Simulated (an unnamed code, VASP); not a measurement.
## Two plane-wave programs on HfSi3O2

The input INCAR:

```
SYSTEM = HfSi3O2
ALGO = Normal
EDIFF = 1E-6
EDIFFG = -0.025
ENCUT = 600
GGA = PE
IBRION = 2
ISIF = 3
ISMEAR = 0
LASPH = .True.
LCHARG = .False.
LREAL = .False.
LWAVE = .False.
NELM = 80
NSW = 80
PREC = Accurate
SIGMA = 0.2
```

File KPOINTS:

```
k-points
0
Gamma
  6 6 2
  0 0 0
```

POSCAR

```
HfSi3O2
1.0
   -2.5983260365      2.5637007791      0.0080800620
   -2.7095436087     -2.6769801830     -0.0263273266
   -1.2904869948      0.0532050432     12.1045706715
Hf Si O
2 6 4
Direct
    0.2184181517      0.1814379952      0.6907316291
    0.7559630008      0.8022693768      0.3266860858
    0.6794319578      0.2518083857      0.5084196001
    0.2754947275      0.7655266111      0.4791360796
    0.0955701626      0.6217973018      0.9047392404
    0.6732046018      0.1022216269      0.8749414126
    0.8410698849      0.3482535877      0.1005127236
    0.4046830380      0.8680688200      0.1130844758
    0.1578959855      0.7339592202      0.7630191051
    0.6564287529      0.1627155280      0.7539776826
    0.9164436640      0.3537701044      0.2475066499
    0.3253960725      0.8081714421      0.2372453155
```

Input for the unnamed code:

```yaml
crystal:
  lattice:
    - [-2.5983260365, 2.5637007791, 0.008080062]
    - [-2.7095436087, -2.676980183, -0.0263273266]
    - [-1.2904869948, 0.0532050432, 12.1045706715]
  atoms:
    - { symbol: Hf, position: [0.2184181517, 0.1814379952, 0.6907316291] }
    - { symbol: Hf, position: [0.7559630008, 0.8022693768, 0.3266860858] }
    - { symbol: Si, position: [0.6794319578, 0.2518083857, 0.5084196001] }
    - { symbol: Si, position: [0.2754947275, 0.7655266111, 0.4791360796] }
    - { symbol: Si, position: [0.0955701626, 0.6217973018, 0.9047392404] }
    - { symbol: Si, position: [0.6732046018, 0.1022216269, 0.8749414126] }
    - { symbol: Si, position: [0.8410698849, 0.3482535877, 0.1005127236] }
    - { symbol: Si, position: [0.404683038, 0.86806882, 0.1130844758] }
    - { symbol: O, position: [0.1578959855, 0.7339592202, 0.7630191051] }
    - { symbol: O, position: [0.6564287529, 0.162715528, 0.7539776826] }
    - { symbol: O, position: [0.916443664, 0.3537701044, 0.2475066499] }
    - { symbol: O, position: [0.3253960725, 0.8081714421, 0.2372453155] }
basis:
  ecutwfc: 420
kpoints:
  mp_grid: { grid: [6, 6, 2] }
hamiltonian:
  xc: pbe
scf:
  occupations: { method: gaussian, width: 0.2 }
  lower_state_search: "off"
output:
  forces: true
  stress: true
  eigenvalues: true
relax:
  adjacent_minimum: "off"
  f_tol: 0.025
  max_steps: 60
  cell: { stress_tol: 0.25 }
```

Change from the starting cell: cell x1, atoms moved at random (sigma 0.15 Å) and cell strained at random (1.5 %), then relaxed without symmetry.

Alike in both runs: task relaxation of cell and atoms; functional PBE; k mesh 6 × 6 × 2; occupations gaussian, width 0.2 eV; no spin polarisation.

```csv
,VASP,unnamed code
version,VASP 6.6.1,unnamed code
potentials or method,"VASP PAW PBE potentials, release 64 (Hf_pv, Si, O)","scalar-relativistic, plane waves, PAW"
plane-wave cutoff (eV),600,420
valence electrons in the cell,68,100
```

VASP gave:

| Item | Value |
| --- | --- |
| gap on the k mesh at the Fermi level, each at its own relaxed structure (eV) | none |
| relaxed volume (Å³/atom) | 14.19 |
| relaxed length of the cell vector where the two differ most in proportion (Å) | 3.723 |

Question: Estimate the unnamed code's values.

Answer: gap on the k mesh at the Fermi level, each at its own relaxed structure (eV): none; relaxed volume (Å³/atom): 14.27; relaxed length of the cell vector where the two differ most in proportion (Å): 3.731.

A gap of «none» marks a metal or a gap that the smearing closes. VASP's potentials hold 68 valence electrons a cell and the unnamed code's 100, so a difference there can come from the potentials and not from the codes.

Neither program's run includes spin-orbit coupling.

Run times:

|  | unnamed code | VASP |
| --- | --- | --- |
| wall time | 244 s | not given |
| run on | 1 thread | 1 core |
| processor | Intel Xeon 6975P-C (Granite Rapids) | Intel Xeon 6975P-C (Granite Rapids) |
| launch command | `dft run input.yaml --threads 1 --pin off --max-ram 2560MiB --backend cpu --events-out ev --progress --plain --runs-dir out` | `mpirun -np 1 vasp_std > vasp.out` |

Each run was timed once on a shared host, so it is rough. The unnamed code's time covers its whole relaxation, of 8 steps. The unnamed code was a development build.
